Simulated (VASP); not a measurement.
Set up this calculation in VASP 6.6.1, as the native input.

```yaml
Task: single point
Functional: r2SCAN
Potentials_or_basis: VASP PAW PBE potentials, release 64 (W_sv, Se)
Cutoff: 550 eV
k_mesh: 6 × 6 × 1
Occupations: gaussian, width 0.1 eV
Spin: no spin polarisation
Dipole_correction: no
Further_INCAR_settings: ALGO = Normal; EDIFF = 1e-06; NBANDS = 20
```

WSe2, a slab with vacuum:

```
W Se
1.0
     3.31794    0.00000    0.00000
    -1.65897    2.87342    0.00000
     0.00000    0.00000   16.65814
W Se
1 2
Cartesian
  0.0000 0.0000 0.0000
  0.0000 1.9156 1.6623
  0.0000 1.9156 14.9959
```

One way to write it, as run:

POSCAR

```
WSe2
1.0
    3.3179375931      0.0000000000      0.0000000000
   -1.6589687966      2.8734182438      0.0000000000
    0.0000000000      0.0000000000     16.6581424200
W Se
1 2
Direct
    0.0000000000      0.0000000000      0.0000000000
    0.3333333300      0.6666666700      0.0997865200
    0.3333333300      0.6666666700      0.9002134800
```

INCAR.step1

```
SYSTEM = WSe2
PREC = Accurate
ENCUT = 550
ISMEAR = 0
SIGMA = 0.1
LREAL = .False.
LASPH = .True.
NELM = 120
NBANDS = 20
GGA = PE
ALGO = Normal
EDIFF = 1E-5
LWAVE = .True.
LCHARG = .False.
GGA_COMPAT = .False.
```

INCAR.step2

```
SYSTEM = WSe2
PREC = Accurate
ENCUT = 550
EDIFF = 1E-6
ISMEAR = 0
SIGMA = 0.1
LREAL = .False.
LASPH = .True.
NELM = 120
ALGO = Normal
ISIF = 2
LWAVE = .False.
LCHARG = .True.
METAGGA = R2SCAN
LMIXTAU = .True.
LELF = .True.
LVHAR = .True.
NBANDS = 20
ISTART = 1
GGA_COMPAT = .False.
```

KPOINTS

```
regular mesh
0
Gamma
  6 6 1
  0 0 0
```

Potentials or basis: VASP PAW PBE potentials, release 64 (W_sv, Se).

Run with:

```console
$ cat potpaw_PBE.64/W_sv/POTCAR potpaw_PBE.64/Se/POTCAR > POTCAR
$ cp INCAR.step1 INCAR
$ mpirun -np 1 vasp_std > vasp.out
$ cp INCAR.step2 INCAR
$ mpirun -np 1 vasp_std > vasp.out
```

Results of the run:

The band gap on the k mesh is 1.63 eV.

Caveat: there is no dipole correction, which matters where the two faces differ; spin-orbit coupling is left out, which moves the levels of the heavy elements.

Run time: 2.4 min on 1 thread of Intel Xeon 8481C, with other jobs on the host, peak memory 0.34 GiB.
